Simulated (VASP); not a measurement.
# Lu (Pm-3m) in VASP: a series of runs

The runs below take Lu through single point, with r2SCAN.

Program: VASP 6.6.1. These are calculated values, not measurements. Logs are shortened: lines on timing, memory, paths and dates and some standing lists are left out, and cuts for length are marked.

## 1. The cell of the first run

The structure is cubic, space group Pm-3m (No. 221). Conventional cell: a = 3.042 Å, b = 3.042 Å, c = 3.042 Å, α = 90.00°, β = 90.00°, γ = 90.00°. Within 4.0 Å of Lu (site symmetry m-3m) lie 6 Lu at 3.04 Å.

This isn't the form of Lu at room conditions, which is hcp.

## 2. Single point, r2SCAN (28.16 Å³/atom)

POSCAR reads:

```
Lu
1.0
    3.0422818601      0.0000000000      0.0000000000
    0.0000000000      3.0422818601      0.0000000000
    0.0000000000      0.0000000000      3.0422818601
Lu
1
Direct
    0.0000000000      0.0000000000      0.0000000000
```

INCAR.step1 reads:

```
SYSTEM = Lu
PREC = Accurate
ENCUT = 520
ISMEAR = -1
SIGMA = 0.1
LREAL = .False.
LASPH = .True.
NELM = 100
NBANDS = 18
GGA = PE
ALGO = Normal
EDIFF = 1E-4
LWAVE = .True.
LCHARG = .False.
```

INCAR.step2 reads:

```
SYSTEM = Lu
PREC = Accurate
ENCUT = 520
EDIFF = 1E-7
ISMEAR = -1
SIGMA = 0.1
LREAL = .False.
LASPH = .True.
NELM = 100
ALGO = Normal
ISIF = 2
LWAVE = .False.
LCHARG = .False.
METAGGA = R2SCAN
LMIXTAU = .True.
NBANDS = 18
ISTART = 1
```

KPOINTS reads:

```
regular mesh
0
Gamma
  11 11 11
  0 0 0
```

Potentials or basis: VASP PAW PBE potentials, release 64 (Lu).

Launch:

```sh
$ cat potpaw_PBE.64/Lu/POTCAR > POTCAR
$ cp INCAR.step1 INCAR
$ mpirun -np 1 vasp_std > vasp.out
$ cp INCAR.step2 INCAR
$ mpirun -np 1 vasp_std > vasp.out
```

OUTCAR:

```text
SYSTEM = Lu
   PREC = Accurate
   ENCUT = 520
   EDIFF = 1E-7
   ISMEAR = -1
   LREAL = .False.
   LASPH = .True.
   NELM = 100
   ISIF = 2
   METAGGA = R2SCAN
   ISTART = 1

 ion  position               nearest neighbor table
   1  0.000  0.000  0.000-

  LATTYP: Found a simple cubic cell.
 ALAT       =     3.0422818601

  Lattice vectors:

 A1 = (   3.0422818601,   0.0000000000,   0.0000000000)
 A2 = (   0.0000000000,   3.0422818601,   0.0000000000)
 A3 = (   0.0000000000,   0.0000000000,   3.0422818601)

Analysis of symmetry for initial positions (statically):
=====================================================================
 Subroutine PRICEL returns:
 Original cell was already a primitive cell.

 Routine SETGRP: Setting up the symmetry group for a
 simple cubic supercell.

 Subroutine GETGRP returns: Found 48 space group operations
 (whereof 48 operations were pure point group operations)
 out of a pool of 48 trial point group operations.

The static configuration has the point symmetry O_h .

Analysis of symmetry for dynamics (positions and initial velocities):
=====================================================================
 Subroutine PRICEL returns:
 Original cell was already a primitive cell.

 Routine SETGRP: Setting up the symmetry group for a
 simple cubic supercell.

 Subroutine GETGRP returns: Found 48 space group operations
 (whereof 48 operations were pure point group operations)
 out of a pool of 48 trial point group operations.

The dynamic configuration has the point symmetry O_h .

 Subroutine INISYM returns: Found 48 space group operations
 (whereof 48 operations are pure point group operations),
 and found     1 'primitive' translations

----------------------------------------------------------------------------------------

                                     Primitive cell

  volume of cell :      28.1578

  direct lattice vectors                    reciprocal lattice vectors
     3.042281860  0.000000000  0.000000000     0.328700642  0.000000000  0.000000000
     0.000000000  3.042281860  0.000000000     0.000000000  0.328700642  0.000000000
     0.000000000  0.000000000  3.042281860     0.000000000  0.000000000  0.328700642

  length of vectors
     3.042281860  3.042281860  3.042281860     0.328700642  0.328700642  0.328700642

  position of ions in fractional coordinates (direct lattice)
     0.000000000  0.000000000  0.000000000

  ion indices of the primitive-cell ions
   primitive index   ion index
                 1           1

----------------------------------------------------------------------------------------

 KPOINTS: regular mesh

Automatic generation of k-mesh.
 Grid dimensions read from file:
 generate k-points for:   11   11   11

 Generating k-lattice:

  Cartesian coordinates                     Fractional coordinates (reciprocal lattice)
     0.029881877  0.000000000  0.000000000     0.090909091  0.000000000  0.000000000
     0.000000000  0.029881877  0.000000000     0.000000000  0.090909091  0.000000000
     0.000000000  0.000000000  0.029881877     0.000000000  0.000000000  0.090909091

  Length of vectors
     0.029881877  0.029881877  0.029881877

  Shift w.r.t. Gamma in fractional coordinates (k-lattice)
     0.000000000  0.000000000  0.000000000

 Subroutine IBZKPT returns following result:
 ===========================================

 Found     56 irreducible k-points:

 Following reciprocal coordinates:
            Coordinates               Weight
  0.000000  0.000000  0.000000      1.000000
  0.090909  0.000000  0.000000      6.000000
  0.181818  0.000000  0.000000      6.000000
  0.272727  0.000000  0.000000      6.000000
  0.363636  0.000000  0.000000      6.000000
  0.454545  0.000000  0.000000      6.000000
[... 16 lines left out ...]
  0.181818  0.090909  0.090909     24.000000
  0.272727  0.090909  0.090909     24.000000
 [... further k-points ...]
   k-points           NKPTS =     56   k-points in BZ     NKDIM =     56   number of bands    NBANDS=     18
   number of dos      NEDOS =    301   number of ions     NIONS =      1
   total plane-waves  NPLWV =  13824
   dimension x,y,z NGX =    24 NGY =   24 NGZ =   24
   dimension x,y,z NGXF=    48 NGYF=   48 NGZF=   48
   ions per type =               1
   NGX,Y,Z   is equivalent  to a cutoff of  13.11, 13.11, 13.11 a.u.
   NGXF,Y,Z  is equivalent  to a cutoff of  26.23, 26.23, 26.23 a.u.
 SYSTEM =  Lu
   PREC   = accura    normal or accurate (medium, high low for compatibility)
   ISTART =      1    job   : 0-new  1-cont  2-samecut
   ICHARG =      0    charge: 1-file 2-atom 10-const
   ISPIN  =      1    spin polarized calculation?
   LNONCOLLINEAR =      F non collinear calculations
   LSORBIT =      F    spin-orbit coupling
   LASPH  =      T    aspherical Exc in radial PAW
   ENCUT  =  520.0 eV  38.22 Ry    6.18 a.u.   5.66  5.66  5.66*2*pi/ulx,y,z
   NELM   =    100;   NELMIN=  2; NELMDL=  0     # of ELM steps
   EDIFF  = 0.1E-06   stopping-criterion for ELM
   LREAL  =      F    real-space projection
   EDIFFG = 0.1E-05   stopping-criterion for IOM
   NSW    =      0    number of steps for IOM
   IBRION =     -1    ionic relax: 0-MD 1-quasi-New 2-CG
   NFREE  =      0    steps in history (QN), initial steepest desc. (CG)
   ISIF   =      2    stress and relaxation
   ISYM   =      2    0-nonsym 1-usesym 2-fastsym
   POTIM  = 0.5000    time-step for ionic-motion
   TEBEG  =    0.0;   TEEND  =   0.0 temperature during run
   PSTRESS=    0.0 pullay stress
   NELECT =      25.0000    total number of electrons
   NUPDOWN=      -1.0000    fix difference up-down
   EMIN   =  10.00;   EMAX   =-10.00  energy-range for DOS
   EFERMI =   0.00;   METHOD = LEGACY
   ISMEAR =    -1;   SIGMA  =   0.10  broadening in eV -4-tet -1-fermi 0-gaus
   EFERMI_NEDOS =   21; number of points for ismear=-14 and -15
   IALGO  =     38    algorithm
   IMIX   =      4    mixing-type and parameters
     AMIX     =   0.40;   BMIX     =  1.00
     AMIX_MAG =   1.60;   BMIX_MAG =  1.00
  volume/ion in A,a.u.               =      28.16       190.02
  Fermi-wavevector in a.u.,A,eV,Ry     =   1.573459  2.973406 33.684933  2.475773
  Thomas-Fermi vector in A             =   2.674740
   LORBIT       =      0    0 simple, 1 ext, 2 COOP (PROOUT), +10 PAW based schemes
   METAGGA = R2SCAN    functional components
   LHFCALC =     F    Hartree Fock is set to
   AEXX    =    0.0000 exact exchange contribution
   IVDW    =     0    specifies the selected vdW correction
   LEPSILON=     F    determine dielectric tensor
   LRPA    =     F    only Hartree local field effects (RPA)
 non-spin polarized calculation
  energy-cutoff  :      520.00
  volume of cell :       28.16
 maximum number of plane-waves:       772
 NGX is ok and might be reduce to    24

 number of electron      25.0000011 magnetization

 Free energy of the ion-electron system (eV)
  ---------------------------------------------------
  ext. energy  EPLUGINS =         0.00000000
  ---------------------------------------------------
  free energy    TOTEN  =       -37.08907605 eV

  energy without entropy =      -37.03027607  energy(sigma->0) =      -37.05967606

 E-fermi :   2.4015     XC(G=0): -11.7325

 val. band max:        2.3817393886   @ k =   0.1818   0.0909   0.0909
 cond. band min:       2.4091382154   @ k =   0.1818   0.0000   0.0000
 fundamental gap:      0.0273988268
 Fermi energy:         2.4015120424

 k-point     1 :       0.0000    0.0000    0.0000
  band No.  band energies     occupation
      1     -55.8936      2.00000
      2     -25.5345      2.00000
      3     -25.5345      2.00000
      4     -25.5345      2.00000
      5      -3.9635      2.00000
      6      -3.1509      2.00000
[... 10 lines left out ...]
     17       9.6100      0.00000
     18      14.7835      0.00000

 k-point     2 :       0.0909    0.0000    0.0000
  band No.  band energies     occupation
      1     -55.8894      2.00000
      2     -25.6072      2.00000
      3     -25.5284      2.00000
      4     -25.5284      2.00000
      5      -3.7561      2.00000
      6      -3.1555      2.00000
[... 10 lines left out ...]
     17       9.6384      0.00000
     18      13.7527      0.00000

 k-point     3 :       0.1818    0.0000    0.0000
  band No.  band energies     occupation
      1     -55.8780      2.00000
      2     -25.7978      2.00000
      3     -25.5118      2.00000
      4     -25.5118      2.00000
      5      -3.1752      2.00000
      6      -3.1677      2.00000
[... 10 lines left out ...]
     17       9.7157      0.00000
     18      12.1646      0.00000

 k-point     4 :       0.2727    0.0000    0.0000
  band No.  band energies     occupation
      1     -55.8630      2.00000
      2     -26.0389      2.00000
      3     -25.4901      2.00000
      4     -25.4901      2.00000
      5      -3.1900      2.00000
      6      -3.1831      2.00000
[... 10 lines left out ...]
     17       9.8193      0.00000
     18      11.1938      0.00000

 k-point     5 :       0.3636    0.0000    0.0000
  band No.  band energies     occupation
      1     -55.8493      2.00000
      2     -26.2526      2.00000
      3     -25.4700      2.00000
      4     -25.4700      2.00000
      5      -3.2185      2.00000
      6      -3.1966      2.00000
[... 10 lines left out ...]
     17       9.9170      0.00000
     18      11.3194      0.00000

 k-point     6 :       0.4545    0.0000    0.0000
  band No.  band energies     occupation
      1     -55.8411      2.00000
      2     -26.3763      2.00000
      3     -25.4580      2.00000
      4     -25.4580      2.00000
      5      -3.2339      2.00000
      6      -3.2044      2.00000
[... 307 lines left out ...]
 k-point    21 :       0.4545    0.4545    0.0000
  band No.  band energies     occupation
      1     -55.7900      2.00000
      2     -26.2563      2.00000
      3     -26.2541      2.00000
      4     -25.3857      2.00000
      5      -3.2131      2.00000
      6      -3.2126      2.00000
[... 10 lines left out ...]
     17       6.9770      0.00000
     18      11.6780      0.00000

 k-point    22 :       0.0909    0.0909    0.0909
  band No.  band energies     occupation
      1     -55.8809      2.00000
      2     -25.6035      2.00000
      3     -25.5896      2.00000
      4     -25.5896      2.00000
      5      -3.3475      2.00000
      6      -3.1507      2.00000
[... 10 lines left out ...]
     17       8.8415      0.00000
     18      14.4587      0.00000

 k-point    23 :       0.1818    0.0909    0.0909
  band No.  band energies     occupation
      1     -55.8696      2.00000
      2     -25.7837      2.00000
      3     -25.5807      2.00000
      4     -25.5724      2.00000
      5      -3.1615      2.00000
      6      -3.1496      2.00000
[... 10 lines left out ...]
     17       8.8896      0.00000
     18      13.2180      0.00000

 k-point    24 :       0.2727    0.0909    0.0909
  band No.  band energies     occupation
      1     -55.8547      2.00000
      2     -26.0225      2.00000
      3     -25.5579      2.00000
      4     -25.5498      2.00000
      5      -3.1841      2.00000
      6      -3.1761      2.00000
[... 10 lines left out ...]
     17       9.0249      0.00000
     18      12.0663      0.00000

 [... further k-points ...]

------------------------ aborting loop because EDIFF is reached ----------------------------------------

  FORCE on cell =-STRESS in cart. coord.  units (eV):
  Direction    XX          YY          ZZ          XY          YZ          ZX
  --------------------------------------------------------------------------------------
  -------------------------------------------------------------------------------------
  Total        0.8411557      0.8411557      0.8411557     -0.0000000      0.0000000     -0.0000000
  in kB       47.8617568     47.8617568     47.8617568     -0.0000000      0.0000000     -0.0000000
  external PRESSURE =      47.8617568 kB  Pullay stress =       0.0000000 kB

 VOLUME and BASIS-vectors are now :
 -----------------------------------------------------------------------------
  energy-cutoff  :      520.00
  volume of cell :       28.16
      direct lattice vectors                 reciprocal lattice vectors
     3.042281860  0.000000000  0.000000000     0.328700642  0.000000000  0.000000000
     0.000000000  3.042281860  0.000000000     0.000000000  0.328700642  0.000000000
     0.000000000  0.000000000  3.042281860     0.000000000  0.000000000  0.328700642

 POSITION                                       TOTAL-FORCE (eV/Angst)
 -----------------------------------------------------------------------------------
      0.00000      0.00000      0.00000         0.000000      0.000000      0.000000
 -----------------------------------------------------------------------------------
    total drift:                                0.000000      0.000000      0.000000

  FREE ENERGIE OF THE ION-ELECTRON SYSTEM (eV)
  ---------------------------------------------------
  free  energy   TOTEN  =       -37.0890760545 eV

  energy  without entropy=      -37.0302760677  energy(sigma->0) =      -37.05967606
```

It took 2.9 min on 1 thread of Intel Xeon 8259CL, shared host; peak memory 0.17 GiB.

What came out:

```yaml
Free_energy: -37.0891 eV
Pressure: 4.8 GPa
Band_gap_on_the_k_mesh: zero (an odd number of electrons rules out a gap without spin polarisation)
```

Caveat: the cell stands under pressure; the PAW data sets were made with another functional, which shifts forces and pressure a little; spin-orbit coupling is left out, which moves the levels of the heavy elements.

## 3. Single point, r2SCAN (29.44 Å³/atom)

This run uses another cell than the first one, of 29.44 Å³/atom.

POSCAR reads:

```
Lu
1.0
    3.0876957475      0.0000000000      0.0000000000
    0.0000000000      3.0876957475      0.0000000000
    0.0000000000      0.0000000000      3.0876957475
Lu
1
Direct
    0.0000000000      0.0000000000      0.0000000000
```

INCAR.step1 reads:

```
SYSTEM = Lu
  PREC = Accurate
  ENCUT = 520
  ISMEAR = -1
  SIGMA = 0.1
  LREAL = .False.
  LASPH = .True.
  NELM = 80
  NBANDS = 18
  GGA = PE
  ALGO = Normal
  EDIFF = 1E-4
  LWAVE = .True.
  LCHARG = .False.
```

INCAR.step2 reads:

```
SYSTEM = Lu
  PREC = Accurate
  ENCUT = 520
  EDIFF = 1E-7
  ISMEAR = -1
  SIGMA = 0.1
  LREAL = .False.
  LASPH = .True.
  NELM = 80
  ALGO = Normal
  ISIF = 2
  LWAVE = .False.
  LCHARG = .False.
  METAGGA = R2SCAN
  LMIXTAU = .True.
  NBANDS = 18
  ISTART = 1
```

KPOINTS reads:

```
Automatic mesh
0
Gamma
  11 11 11
  0 0 0
```

Potentials or basis: VASP PAW PBE potentials, release 64 (Lu).

Launch:

```sh
$ cat potpaw_PBE.64/Lu/POTCAR > POTCAR
$ cp INCAR.step1 INCAR
$ mpirun -np 1 vasp_std > vasp.out
$ cp INCAR.step2 INCAR
$ mpirun -np 1 vasp_std > vasp.out
```

Wall time 2.7 min (1 thread of Intel Xeon 8259CL, shared host); peak memory 0.17 GiB.

It converged, with:

- Free energy: -37.1226 eV
- Pressure: 3.2 GPa
- Band gap on the k mesh: zero (an odd number of electrons rules out a gap without spin polarisation)

Levels at points of the mesh, in eV from the Fermi level:
```
           k point  band 8  band 9  band 10  band 11  band 12  band 13  band 14  band 15  band 16  band 17
(0.00, 0.00, 0.00)   -5.60   -5.57    -5.57    -5.57    -5.53    -0.49    -0.49     6.93     6.93     6.93
```

Caveat: the cell stands under pressure; the PAW data sets were made with another functional, which shifts forces and pressure a little; spin-orbit coupling is left out, which moves the levels of the heavy elements.

The gap in the log of VASP goes by the Fermi energy; the results here count the filled bands.